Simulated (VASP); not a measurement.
Set up this calculation in VASP 6.6.1, as the native input.

- Task: single point
- Functional: PBE
- Dispersion: D3(BJ)
- Potentials or basis: VASP PAW PBE potentials, release 64 (Te, Sb, Ge_d)
- Cutoff: 520 eV
- k mesh: 10 × 10 × 2
- Occupations: gaussian, width 0.03 eV
- Spin: no spin polarisation
- Dipole correction: no
- Further INCAR settings: ALGO = Normal; EDIFF = 1e-07; NBANDS = 44; ISYM = 0

The structure of Ge2Sb2Te5 lies in POSCAR:

```
Ge2Sb2Te5
1.0
    4.2032963409      0.0005239405      0.0004318857
   -2.1011944246      3.6404233811     -0.0004318857
    2.1032600315     -1.2143177453     17.9849773097
Te Sb Ge
5 2 2
Direct
    0.0000000000      0.0000000000      0.0000000000
    0.5973041872      0.4026958128      0.2078240874
    0.1952615805      0.8047384195      0.4140452953
    0.8047384195      0.1952615805      0.5859547047
    0.4026958128      0.5973041872      0.7921759126
    0.2962917099      0.7037082901      0.1110322698
    0.7037082901      0.2962917099      0.8889677302
    0.8888835352      0.1111164648      0.3333812391
    0.1111164648      0.8888835352      0.6666187609
```

One way to write it, as run:

INCAR

```
PREC = Accurate ; ENCUT = 520
EDIFF = 1E-7 ; ISMEAR = 0
SIGMA = 0.03 ; LREAL = F
LASPH = T ; NELM = 80
ALGO = Normal ; ISIF = 2
LWAVE = F ; LCHARG = F
GGA = PE ; IVDW = 12
NBANDS = 44 ; ISYM = 0
KPAR = 4
```

KPOINTS

```
Automatic mesh
0
Gamma
  10 10 2
```

Potentials or basis: VASP PAW PBE potentials, release 64 (Te, Sb, Ge_d).

Run with:

```sh
$ cat potpaw_PBE.64/Te/POTCAR potpaw_PBE.64/Sb/POTCAR potpaw_PBE.64/Ge_d/POTCAR > POTCAR
$ mpirun -np 4 vasp_std > vasp.out
```

It gave:

The pressure is 0.0 GPa. The largest force is 0.023 eV/Å and the band gap on the k mesh is 0.04 eV (least direct gap 0.15 eV). The dispersion energy per atom is -0.423 eV.

Caveat: spin-orbit coupling is left out, which moves the levels of the heavy elements.

Wall time 14 min on 4 MPI ranks on AMD EPYC 7R43 64-Core Processor (Zen 3), on a shared host, peak memory 1.1 GiB a rank.
